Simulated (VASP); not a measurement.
# Sn3C5 (Im-3m) in VASP: single point with PBE

Aim: the single point of Sn3C5 with PBE.

Program: VASP 6.6.1. These are calculated values, not measurements. Logs are shortened: lines on timing, memory, paths and dates and some standing lists are left out, and cuts for length are marked.

### 1 The cell of the first run

Symmetry: Im-3m, No. 229, cubic system. The conventional cell has a = 5.905 Å, b = 5.905 Å, c = 5.905 Å, α = 90.00°, β = 90.00°, γ = 90.00°. Sn (site symmetry 4/mmm) has 10 C at 2.56 to 2.95 Å and 4 Sn at 2.95 Å within 3.4 Å. C (site symmetry -3m) has 6 Sn at 2.56 Å and 8 C at 2.56 to 2.95 Å within 3.4 Å. Within 3.4 Å of C (site symmetry m-3m) lie 8 C at 2.56 Å and 6 Sn at 2.95 Å.

The cell was generated, and may not be a known phase.

### 2 Single point, PBE

File INCAR:

```
SYSTEM = Sn3C5
PREC = Accurate
ENCUT = 600
EDIFF = 1E-6
ISMEAR = 0
SIGMA = 0.2
LREAL = .False.
LASPH = .True.
NELM = 120
ALGO = Normal
ISIF = 2
LWAVE = .False.
LCHARG = .False.
GGA = PE
NBANDS = 41
GGA_COMPAT = .False.
```

File KPOINTS:

```
regular mesh
0
Gamma
  4 4 4
  0 0 0
```

File POSCAR:

```
Sn3C5
1.0
   -2.9522840732      2.9522840732      2.9522840732
    2.9522840732     -2.9522840732      2.9522840732
    2.9522840732      2.9522840732     -2.9522840732
Sn C
3 5
Direct
    0.0000000000      0.5000000000      0.5000000000
    0.5000000000      0.0000000000      0.5000000000
    0.5000000000      0.5000000000      0.0000000000
    0.5000000000      0.5000000000      0.5000000000
    0.0000000000      0.0000000000      0.5000000000
    0.0000000000      0.5000000000      0.0000000000
    0.5000000000      0.0000000000      0.0000000000
    0.0000000000      0.0000000000      0.0000000000
```

Potentials or basis: VASP PAW PBE potentials, release 64 (Sn_d, C).

Launch:

```console
cat potpaw_PBE.64/Sn_d/POTCAR potpaw_PBE.64/C/POTCAR > POTCAR
mpirun -np 1 vasp_std > vasp.out
```

OUTCAR:

```text
SYSTEM = Sn3C5
   PREC = Accurate
   ENCUT = 600
   EDIFF = 1E-6
   ISMEAR = 0
   LREAL = .False.
   LASPH = .True.
   NELM = 120
   ISIF = 2
   GGA = PE

 ion  position               nearest neighbor table
   1  0.000  0.500  0.500-   4 2.56   5 2.56   6 2.56   7 2.56   6 2.56   5 2.56   4 2.56   7 2.56
                             2 2.95   3 2.95   2 2.95   3 2.95
   2  0.500  0.000  0.500-   4 2.56   5 2.56   6 2.56   7 2.56   7 2.56   4 2.56   5 2.56   6 2.56
                             3 2.95   1 2.95   1 2.95   3 2.95
   3  0.500  0.500  0.000-   4 2.56   5 2.56   6 2.56   7 2.56   4 2.56   7 2.56   6 2.56   5 2.56
                             2 2.95   1 2.95   1 2.95   2 2.95
   4  0.500  0.500  0.500-   1 2.56   2 2.56   3 2.56   3 2.56   2 2.56   1 2.56
   5  0.000  0.000  0.500-   1 2.56   2 2.56   3 2.56   1 2.56   2 2.56   3 2.56
   6  0.000  0.500  0.000-   1 2.56   2 2.56   3 2.56   1 2.56   3 2.56   2 2.56
   7  0.500  0.000  0.000-   1 2.56   2 2.56   3 2.56   2 2.56   3 2.56   1 2.56
   8  0.000  0.000  0.000-

  LATTYP: Found a body centered cubic cell.
 ALAT       =     5.9045681464

  Lattice vectors:

 A1 = (  -2.9522840732,   2.9522840732,   2.9522840732)
 A2 = (   2.9522840732,  -2.9522840732,   2.9522840732)
 A3 = (   2.9522840732,   2.9522840732,  -2.9522840732)

Analysis of symmetry for initial positions (statically):
=====================================================================
 Subroutine PRICEL returns:
 Original cell was already a primitive cell.

 Routine SETGRP: Setting up the symmetry group for a
 body centered cubic supercell.

 Subroutine GETGRP returns: Found 48 space group operations
 (whereof 48 operations were pure point group operations)
 out of a pool of 48 trial point group operations.

The static configuration has the point symmetry O_h .

Analysis of symmetry for dynamics (positions and initial velocities):
=====================================================================
 Subroutine PRICEL returns:
 Original cell was already a primitive cell.

 Routine SETGRP: Setting up the symmetry group for a
 body centered cubic supercell.

 Subroutine GETGRP returns: Found 48 space group operations
 (whereof 48 operations were pure point group operations)
 out of a pool of 48 trial point group operations.

The dynamic configuration has the point symmetry O_h .

 Subroutine INISYM returns: Found 48 space group operations
 (whereof 48 operations are pure point group operations),
 and found     1 'primitive' translations

----------------------------------------------------------------------------------------

                                     Primitive cell

  volume of cell :     102.9282

  direct lattice vectors                    reciprocal lattice vectors
    -2.952284073  2.952284073  2.952284073     0.000000000  0.169360396  0.169360396
     2.952284073 -2.952284073  2.952284073     0.169360396  0.000000000  0.169360396
     2.952284073  2.952284073 -2.952284073     0.169360396  0.169360396  0.000000000

  length of vectors
     5.113506013  5.113506013  5.113506013     0.239511769  0.239511769  0.239511769

  position of ions in fractional coordinates (direct lattice)
     0.000000000  0.500000000  0.500000000
     0.500000000  0.000000000  0.500000000
     0.500000000  0.500000000  0.000000000
     0.500000000  0.500000000  0.500000000
     0.000000000  0.000000000  0.500000000
     0.000000000  0.500000000  0.000000000
     0.500000000  0.000000000  0.000000000
     0.000000000  0.000000000  0.000000000

  ion indices of the primitive-cell ions
   primitive index   ion index
                 1           1
                 2           2
                 3           3
                 4           4
                 5           5
                 6           6
                 7           7
                 8           8

----------------------------------------------------------------------------------------

 KPOINTS: regular mesh

Automatic generation of k-mesh.
 Grid dimensions read from file:
 generate k-points for:    4    4    4

 Generating k-lattice:

  Cartesian coordinates                     Fractional coordinates (reciprocal lattice)
     0.000000000  0.042340099  0.042340099     0.250000000  0.000000000  0.000000000
     0.042340099  0.000000000  0.042340099     0.000000000  0.250000000  0.000000000
     0.042340099  0.042340099  0.000000000     0.000000000  0.000000000  0.250000000

  Length of vectors
     0.059877942  0.059877942  0.059877942

  Shift w.r.t. Gamma in fractional coordinates (k-lattice)
     0.000000000  0.000000000  0.000000000

 Subroutine IBZKPT returns following result:
 ===========================================

 Found      8 irreducible k-points:

 Following reciprocal coordinates:
            Coordinates               Weight
  0.000000  0.000000  0.000000      1.000000
  0.250000  0.000000  0.000000     12.000000
  0.500000  0.000000  0.000000      6.000000
  0.250000  0.250000  0.000000     24.000000
  0.250000  0.250000  0.250000      2.000000
 -0.250000  0.250000  0.250000      6.000000
  0.500000  0.500000  0.250000     12.000000
  0.500000  0.500000  0.500000      1.000000
   k-points           NKPTS =      8   k-points in BZ     NKDIM =      8   number of bands    NBANDS=     41
   number of dos      NEDOS =    301   number of ions     NIONS =      8
   total plane-waves  NPLWV =  74088
   dimension x,y,z NGX =    42 NGY =   42 NGZ =   42
   dimension x,y,z NGXF=    84 NGYF=   84 NGZF=   84
   ions per type =               3   5
   NGX,Y,Z   is equivalent  to a cutoff of  13.65, 13.65, 13.65 a.u.
   NGXF,Y,Z  is equivalent  to a cutoff of  27.31, 27.31, 27.31 a.u.
 SYSTEM =  Sn3C5
   PREC   = accura    normal or accurate (medium, high low for compatibility)
   ISTART =      0    job   : 0-new  1-cont  2-samecut
   ICHARG =      2    charge: 1-file 2-atom 10-const
   ISPIN  =      1    spin polarized calculation?
   LNONCOLLINEAR =      F non collinear calculations
   LSORBIT =      F    spin-orbit coupling
   LASPH  =      T    aspherical Exc in radial PAW
   ENCUT  =  600.0 eV  44.10 Ry    6.64 a.u.  10.21 10.21 10.21*2*pi/ulx,y,z
   NELM   =    120;   NELMIN=  2; NELMDL= -5     # of ELM steps
   EDIFF  = 0.1E-05   stopping-criterion for ELM
   LREAL  =      F    real-space projection
   EDIFFG = 0.1E-04   stopping-criterion for IOM
   NSW    =      0    number of steps for IOM
   IBRION =     -1    ionic relax: 0-MD 1-quasi-New 2-CG
   NFREE  =      0    steps in history (QN), initial steepest desc. (CG)
   ISIF   =      2    stress and relaxation
   ISYM   =      2    0-nonsym 1-usesym 2-fastsym
   POTIM  = 0.5000    time-step for ionic-motion
   TEBEG  =    0.0;   TEEND  =   0.0 temperature during run
   PSTRESS=    0.0 pullay stress
   NELECT =      62.0000    total number of electrons
   NUPDOWN=      -1.0000    fix difference up-down
   EMIN   =  10.00;   EMAX   =-10.00  energy-range for DOS
   EFERMI =   0.00;   METHOD = LEGACY
   ISMEAR =     0;   SIGMA  =   0.20  broadening in eV -4-tet -1-fermi 0-gaus
   EFERMI_NEDOS =   21; number of points for ismear=-14 and -15
   IALGO  =     38    algorithm
   IMIX   =      4    mixing-type and parameters
     AMIX     =   0.40;   BMIX     =  1.00
     AMIX_MAG =   1.60;   BMIX_MAG =  1.00
  volume/ion in A,a.u.               =      12.87        86.82
  Fermi-wavevector in a.u.,A,eV,Ry     =   1.382592  2.612719 26.008347  1.911560
  Thomas-Fermi vector in A             =   2.507269
   LORBIT       =      0    0 simple, 1 ext, 2 COOP (PROOUT), +10 PAW based schemes
   GGA     = PE    functional components
   LHFCALC =     F    Hartree Fock is set to
   AEXX    =    0.0000 exact exchange contribution
   IVDW    =     0    specifies the selected vdW correction
   LEPSILON=     F    determine dielectric tensor
   LRPA    =     F    only Hartree local field effects (RPA)
 non-spin polarized calculation
 Gauss-broadening in eV      SIGMA  =   0.20
  energy-cutoff  :      600.00
  volume of cell :      102.93
 maximum number of plane-waves:      3468
 NGX is ok and might be reduce to    42

 number of electron      61.9999989 magnetization

 Free energy of the ion-electron system (eV)
  ---------------------------------------------------
  ext. energy  EPLUGINS =         0.00000000
  ---------------------------------------------------
  free energy    TOTEN  =       -35.64788781 eV

  energy without entropy =      -35.58471944  energy(sigma->0) =      -35.61630362

 E-fermi :   8.9191     XC(G=0): -11.8418

 val. band max:        8.7570306841   @ k =   0.2500   0.2500   0.0000
 cond. band min:       9.0735266251   @ k =  -0.2500   0.2500   0.2500
 fundamental gap:      0.3164959410
 Fermi energy:         8.9191042080

 k-point     1 :       0.0000    0.0000    0.0000
  band No.  band energies     occupation
      1     -12.9739      2.00000
      2     -12.9739      2.00000
      3     -12.8371      2.00000
      4     -12.8371      2.00000
      5     -12.8371      2.00000
      6     -12.7309      2.00000
[... 33 lines left out ...]
     40      15.9391      0.00000
     41      15.9391      0.00000

 k-point     2 :       0.2500    0.0000    0.0000
  band No.  band energies     occupation
      1     -12.9531      2.00000
      2     -12.8944      2.00000
      3     -12.8109      2.00000
      4     -12.8007      2.00000
      5     -12.7856      2.00000
      6     -12.7021      2.00000
[... 33 lines left out ...]
     40      14.7569      0.00000
     41      14.7698      0.00000

 k-point     3 :       0.5000    0.0000    0.0000
  band No.  band energies     occupation
      1     -12.9332      2.00000
      2     -12.7767      2.00000
      3     -12.7489      2.00000
      4     -12.7225      2.00000
      5     -12.6833      2.00000
      6     -12.6640      2.00000
[... 171 lines left out ...]
      2     -12.7928      2.00000
      3     -12.7845      2.00000
      4     -12.7721      2.00000
      5     -12.7582      2.00000
      6     -12.7507      2.00000
[... 33 lines left out ...]
     40      12.6970      0.00000
     41      13.6931      0.00000

 k-point     8 :       0.5000    0.5000    0.5000
  band No.  band energies     occupation
      1     -13.0384      2.00000
      2     -12.8096      2.00000
      3     -12.8096      2.00000
      4     -12.7913      2.00000
      5     -12.7913      2.00000
      6     -12.7913      2.00000
[... 33 lines left out ...]
     40      13.5069      0.00000
     41      13.5070      0.00000

------------------------ aborting loop because EDIFF is reached ----------------------------------------

  FORCE on cell =-STRESS in cart. coord.  units (eV):
  Direction    XX          YY          ZZ          XY          YZ          ZX
  --------------------------------------------------------------------------------------
  -------------------------------------------------------------------------------------
  Total       -0.0668083     -0.0668083     -0.0668083      0.0000000      0.0000000      0.0000000
  in kB       -1.0399354     -1.0399354     -1.0399354      0.0000000      0.0000000      0.0000000
  external PRESSURE =      -1.0399354 kB  Pullay stress =       0.0000000 kB

 VOLUME and BASIS-vectors are now :
 -----------------------------------------------------------------------------
  energy-cutoff  :      600.00
  volume of cell :      102.93
      direct lattice vectors                 reciprocal lattice vectors
    -2.952284073  2.952284073  2.952284073     0.000000000  0.169360396  0.169360396
     2.952284073 -2.952284073  2.952284073     0.169360396  0.000000000  0.169360396
     2.952284073  2.952284073 -2.952284073     0.169360396  0.169360396  0.000000000

 POSITION                                       TOTAL-FORCE (eV/Angst)
 -----------------------------------------------------------------------------------
      2.95228      0.00000      0.00000         0.000000     -0.000000     -0.000000
      0.00000      2.95228      0.00000        -0.000000      0.000000     -0.000000
      0.00000      0.00000      2.95228        -0.000000     -0.000000      0.000000
      1.47614      1.47614      1.47614         0.000000      0.000000      0.000000
      1.47614      1.47614     -1.47614        -0.000000      0.000000      0.000000
      1.47614     -1.47614      1.47614        -0.000000     -0.000000     -0.000000
     -1.47614      1.47614      1.47614         0.000000     -0.000000      0.000000
      0.00000      0.00000      0.00000         0.000000      0.000000      0.000000
 -----------------------------------------------------------------------------------
    total drift:                               -0.000000     -0.000000      0.000000

  FREE ENERGIE OF THE ION-ELECTRON SYSTEM (eV)
  ---------------------------------------------------
  free  energy   TOTEN  =       -35.6478878070 eV

  energy  without entropy=      -35.5847194369  energy(sigma->0) =      -35.61630362
```

Run time: 48 s. Hardware: 1 thread of Intel Xeon 8481C, shared host; peak memory 0.26 GiB.

What came out:

```
Free energy            : -35.6479 eV
Pressure               : -0.1 GPa
Band gap on the k mesh : zero (bands 31 and 32 overlap by 1.90 eV)
```

Caveat: the k points lie up to 0.38 Å⁻¹ apart, too coarse for converged energies and pressures of a metal; spin-orbit coupling is left out, which moves the levels of the heavy elements.

The gap in the log of VASP goes by the Fermi energy; the results here count the filled bands.